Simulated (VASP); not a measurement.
Pr4O:

```
Pr O
1.0
    -3.15319    3.15319    3.15319
     3.15319   -3.15319    3.15319
     3.15319    3.15319   -3.15319
Pr O
4 1
Direct
  0.50000 0.50000 0.50000
  0.00000 0.00000 0.50000
  0.00000 0.50000 0.00000
  0.50000 0.00000 0.00000
  0.00000 0.00000 0.00000
```

```yaml
Program: VASP 6.6.1
Task: relaxation of cell and atoms
Functional: PBE
Potentials_or_basis: VASP PAW PBE potentials, release 64 (Pr, O)
Cutoff: 600 eV
k_mesh: 4 × 4 × 4
Occupations: gaussian, width 0.1 eV
Spin: no spin polarisation
```

At the start: pressure -11.3 GPa; volume 25.08 Å³/atom.

**Question.** Where does the relaxation end?

**Answer.** Over 3 steps the energy falls by 266.4 meV/atom and the volume is 19.39 Å³/atom (-22.7 %); space group Im-3m (No. 229, to 0.05 Å).

Step by step:
| step | energy change (eV) | largest force (eV/Å) | pressure (GPa) | volume (Å³) |
| --- | --- | --- | --- | --- |
| 1 | 0.0000 | 0.0000 | -11.32 | 125.40 |
| 2 | -1.3289 | 0.0000 | 1.03 | 95.90 |
| 3 | -1.3319 | 0.0000 | -0.14 | 96.97 |

Final structure:
```xyz
5
Lattice="-2.8942 2.8942 2.8942 2.8942 -2.8942 2.8942 2.8942 2.8942 -2.8942" Properties=species:S:1:pos:R:3 pbc="T T T"
Pr    1.4471    1.4471    1.4471
Pr    1.4471    1.4471   -1.4471
Pr    1.4471   -1.4471    1.4471
Pr   -1.4471    1.4471    1.4471
O     0.0000    0.0000    0.0000
```

Caveat: the electronic state changed during the relaxation; the volume moved by over 15 % at a fixed basis, so the end points are rough; the run has no spin polarisation; without U or exact exchange the f levels are misplaced, which can close gaps and shift moments and volumes.

Time and hardware: the PBE cell relaxation behind this (5 atoms in its input) took 9.7 min on one MPI rank of AMD EPYC 9R14 (Zen 4). Launch command: `mpirun -np 1 vasp_std > vasp.out`. The host was shared with other jobs.
